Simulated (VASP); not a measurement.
# BaF2 (Fm-3m) in VASP: further runs, part 2 of 2

VASP 6.6.1.

## 3. Single point, PBE

This run uses another cell than the first one, of 20.31 Å³/atom, 1.031 times its volume.

INCAR

```
PREC     = Accurate       # precision mode
ENCUT    = 600            # plane-wave cutoff, eV
EDIFF    = 1E-6           # SCF threshold, eV
ISMEAR   = 0              # smearing method
SIGMA    = 0.02           # smearing width, eV
LREAL    = False          # projectors in reciprocal space
LASPH    = True           # aspherical terms in the spheres
NELM     = 120            # most SCF steps
ALGO     = Normal         # electronic algorithm
ISIF     = 2              # what is computed and relaxed
LWAVE    = False          # write WAVECAR
LCHARG   = False          # write CHGCAR
GGA      = PE             # functional
NBANDS   = 19             # bands
GGA_COMPAT= False
```

KPOINTS

```
Automatic mesh
0
Gamma
  6 6 6
```

POSCAR

```
BaF2
1.0
    0.0000000000      3.1230009548      3.1230009548
    3.1230009548      0.0000000000      3.1230009548
    3.1230009548      3.1230009548      0.0000000000
Ba F
1 2
Direct
    0.0000000000      0.0000000000      0.0000000000
    0.2500000000      0.2500000000      0.2500000000
    0.7500000000      0.7500000000      0.7500000000
```

Potentials or basis: VASP PAW PBE potentials, release 64 (Ba_sv, F).

Run with:

```bash
$ cat potpaw_PBE.64/Ba_sv/POTCAR potpaw_PBE.64/F/POTCAR > POTCAR
$ mpirun -np 1 vasp_std > vasp.out
```

Wall time 21 s (1 thread of Intel Xeon 6975P-C, shared host); peak memory 0.21 GiB.

The run converged. Its results:

```yaml
Free_energy: -17.1282 eV
Pressure: 0.9 GPa
Band_gap_on_the_k_mesh: 6.68 eV, indirect (least direct gap 6.73 eV)
```

Levels at points of the mesh, in eV from the valence-band top:
| k point | band 9 | band 10 | band 11 | band 12 | band 13 | band 14 | band 15 | band 16 |
| --- | --- | --- | --- | --- | --- | --- | --- | --- |
| (0.00, 0.00, 0.00) | -1.42 | -0.06 | -0.06 | -0.06 | 6.68 | 9.11 | 9.11 | 11.22 |
| (0.50, 0.00, 0.00) | -0.63 | -0.34 | -0.16 | -0.16 | 8.98 | 9.09 | 9.09 | 9.71 |
| (0.50, 0.50, 0.00) | -0.33 | -0.32 | -0.32 | -0.10 | 7.21 | 8.90 | 10.54 | 11.78 |

Caveat: spin-orbit coupling is left out, which moves the levels of the heavy elements. PBE gaps usually lie below the measured ones, often by a third to a half.

## 4. Single point, PBE

This run uses another cell than the first one, of 20.31 Å³/atom, 1.031 times its volume.

INCAR

```
SYSTEM = BaF2
PREC = Accurate
ENCUT = 600
EDIFF = 1E-6
ISMEAR = 0
SIGMA = 0.02
LREAL = .False.
LASPH = .True.
NELM = 120
ALGO = Normal
ISIF = 2
LWAVE = .False.
LCHARG = .False.
GGA = PE
NBANDS = 19
GGA_COMPAT = .False.
```

KPOINTS

```
regular mesh
0
Gamma
  6 6 6
  0 0 0
```

POSCAR is that of step 3.

Run with:

```bash
$ cat potpaw_PBE.64/Ba_sv/POTCAR potpaw_PBE.64/F/POTCAR > POTCAR
$ mpirun -np 1 vasp_std > vasp.out
```

It took 19 s on 1 thread of Intel Xeon 6975P-C, shared host; peak memory 0.21 GiB.

It converged, with:

```
Free energy            : -17.1282 eV
Pressure               : 0.9 GPa
Band gap on the k mesh : 6.68 eV, indirect (least direct gap 6.73 eV)
```

Levels at points of the mesh, in eV from the valence-band top:
| k point | band 9 | band 10 | band 11 | band 12 | band 13 | band 14 | band 15 | band 16 |
| --- | --- | --- | --- | --- | --- | --- | --- | --- |
| (0.00, 0.00, 0.00) | -1.42 | -0.06 | -0.06 | -0.06 | 6.68 | 9.11 | 9.11 | 11.22 |
| (0.50, 0.00, 0.00) | -0.63 | -0.34 | -0.16 | -0.16 | 8.98 | 9.09 | 9.09 | 9.71 |
| (0.50, 0.50, 0.00) | -0.33 | -0.32 | -0.32 | -0.10 | 7.21 | 8.90 | 10.54 | 11.78 |

Caveat: spin-orbit coupling is left out, which moves the levels of the heavy elements.

## 5. Single point, PBE (volume scaled by 1.03)

INCAR

```
SYSTEM = BaF2
  PREC = Accurate
  ENCUT = 600
  EDIFF = 1E-6
  ISMEAR = 0
  SIGMA = 0.02
  LREAL = .False.
  LASPH = .True.
  NELM = 120
  ALGO = Normal
  ISIF = 2
  LWAVE = .False.
  LCHARG = .False.
  GGA = PE
  NBANDS = 19
  GGA_COMPAT = .False.
```

KPOINTS

```
Automatic mesh
0
Gamma
  6 6 6
  0 0 0
```

POSCAR

```
BaF2
1.0
    0.0000000000      3.1539237674      3.1539237674
    3.1539237674      0.0000000000      3.1539237674
    3.1539237674      3.1539237674      0.0000000000
Ba F
1 2
Direct
    0.0000000000      0.0000000000      0.0000000000
    0.2500000000      0.2500000000      0.2500000000
    0.7500000000      0.7500000000      0.7500000000
```

Potentials or basis: VASP PAW PBE potentials, release 64 (Ba_sv, F).

Run with:

```bash
$ cat potpaw_PBE.64/Ba_sv/POTCAR potpaw_PBE.64/F/POTCAR > POTCAR
$ mpirun -np 1 vasp_std > vasp.out
```

OUTCAR:

```text
SYSTEM = BaF2
   PREC = Accurate
   ENCUT = 600
   EDIFF = 1E-6
   ISMEAR = 0
   LREAL = .False.
   LASPH = .True.
   NELM = 120
   ISIF = 2
   GGA = PE

 ion  position               nearest neighbor table
   1  0.000  0.000  0.000-   3 2.73   3 2.73   3 2.73   2 2.73   3 2.73   2 2.73   2 2.73   2 2.73

   2  0.250  0.250  0.250-   1 2.73   1 2.73   1 2.73   1 2.73
   3  0.750  0.750  0.750-   1 2.73   1 2.73   1 2.73   1 2.73

  LATTYP: Found a face centered cubic cell.
 ALAT       =     6.3078475348

[... 533 lines left out ...]

  FORCE on cell =-STRESS in cart. coord.  units (eV):
  Direction    XX          YY          ZZ          XY          YZ          ZX
  --------------------------------------------------------------------------------------
  -------------------------------------------------------------------------------------
  Total       -0.2765248     -0.2765248     -0.2765248      0.0000000      0.0000000      0.0000000
  in kB       -7.0609173     -7.0609173     -7.0609173      0.0000000      0.0000000      0.0000000
  external PRESSURE =      -7.0609173 kB  Pullay stress =       0.0000000 kB

 VOLUME and BASIS-vectors are now :
 -----------------------------------------------------------------------------
  energy-cutoff  :      600.00
  volume of cell :       62.75
      direct lattice vectors                 reciprocal lattice vectors
     0.000000000  3.153923767  3.153923767    -0.158532684  0.158532684  0.158532684
     3.153923767  0.000000000  3.153923767     0.158532684 -0.158532684  0.158532684
     3.153923767  3.153923767  0.000000000     0.158532684  0.158532684 -0.158532684

 POSITION                                       TOTAL-FORCE (eV/Angst)
 -----------------------------------------------------------------------------------
      0.00000      0.00000      0.00000        -0.000000      0.000000     -0.000000
      1.57696      1.57696      1.57696         0.000000      0.000000      0.000000
      4.73089      4.73089      4.73089        -0.000000     -0.000000     -0.000000
 -----------------------------------------------------------------------------------
    total drift:                                0.000000      0.000000      0.000000

  FREE ENERGIE OF THE ION-ELECTRON SYSTEM (eV)
  ---------------------------------------------------
  free  energy   TOTEN  =       -17.1324158789 eV

  energy  without entropy=      -17.1324158789  energy(sigma->0) =      -17.13241588
```

OSZICAR:

```text
N       E                     dE             d eps       ncg     rms          rms(c)
DAV:   1     0.159575169885E+03    0.15958E+03   -0.14054E+04   608   0.131E+03
DAV:   2    -0.105960115111E+02   -0.17017E+03   -0.16507E+03   720   0.271E+02
DAV:   3    -0.187805191065E+02   -0.81845E+01   -0.81508E+01   761   0.613E+01
DAV:   4    -0.189244831223E+02   -0.14396E+00   -0.14377E+00   712   0.716E+00
DAV:   5    -0.189275820204E+02   -0.30989E-02   -0.30988E-02   725   0.894E-01    0.837E+00
DAV:   6    -0.171200110044E+02    0.18076E+01   -0.78696E+00   632   0.206E+01    0.400E+00
DAV:   7    -0.171051705016E+02    0.14841E-01   -0.25169E-01   658   0.392E+00    0.206E+00
DAV:   8    -0.171224273766E+02   -0.17257E-01   -0.65813E-02   630   0.277E+00    0.278E-01
DAV:   9    -0.171291606994E+02   -0.67333E-02   -0.88501E-03   672   0.666E-01    0.141E-01
DAV:  10    -0.171323940771E+02   -0.32334E-02   -0.31593E-03   640   0.368E-01    0.342E-02
DAV:  11    -0.171323876182E+02    0.64588E-05   -0.84863E-05   695   0.719E-02    0.167E-02
DAV:  12    -0.171324155181E+02   -0.27900E-04   -0.35838E-05   649   0.418E-02    0.357E-03
DAV:  13    -0.171324158789E+02   -0.36085E-06   -0.45639E-07   608   0.510E-03
   1 F= -.17132416E+02 E0= -.17132416E+02  d E =-.160822E-39
```

stdout:

```text
POSCAR found type information on POSCAR BaF
 POSCAR found :  2 types and       3 ions
 scaLAPACK will be used
 LDA part: xc-table for (Slater+PW92), standard interpolation
 POSCAR, INCAR and KPOINTS ok, starting setup
 FFT: planning ... GRIDC
 FFT: planning ... GRID_SOFT
 FFT: planning ... GRID
 WAVECAR not read
 entering main loop
```

It took 22 s on 1 thread of Intel Xeon 6975P-C, shared host; peak memory 0.21 GiB.

What came out:

- Free energy: -17.1324 eV
- Pressure: -0.7 GPa
- Band gap on the k mesh: 6.54 eV, indirect (least direct gap 6.59 eV)

Levels at points of the mesh, in eV from the valence-band top:
```csv
k point,band 8,band 9,band 10,band 11,band 12,band 13,band 14,band 15,band 16,band 17
"(0.00, 0.00, 0.00)",-1.34,-1.34,-0.05,-0.05,-0.05,6.54,8.99,8.99,10.98,10.98
"(0.50, 0.00, 0.00)",-0.96,-0.60,-0.34,-0.16,-0.16,8.80,8.97,8.97,9.58,11.19
"(0.50, 0.50, 0.00)",-0.35,-0.35,-0.29,-0.29,-0.08,7.15,8.74,10.35,11.54,11.54
```

Caveat: the cell differs from its parent crystal (volume scaled by 1.03); spin-orbit coupling is left out, which moves the levels of the heavy elements. A k mesh can miss the band edges.

## 6. Overview

```tsv
cell	gap on the mesh (eV)	pressure (GPa)
a = 4.372 Å, angles 60.0°, 3 atoms	6.81	2.8
a = 4.417 Å, angles 60.0°, 3 atoms	6.68	0.9
a = 4.460 Å, angles 60.0°, 3 atoms	6.54	-0.7
```

Alike in all rows: task single point; level PBE; potentials or basis VASP PAW PBE potentials, release 64 (Ba_sv, F); no spin polarisation; k mesh 6 × 6 × 6; cutoff (eV) 600; smearing gaussian 0.02 eV.

Caveats: spin-orbit coupling is left out, which moves the levels of the heavy elements.

Absolute energies hang on the potentials; compare differences alone.
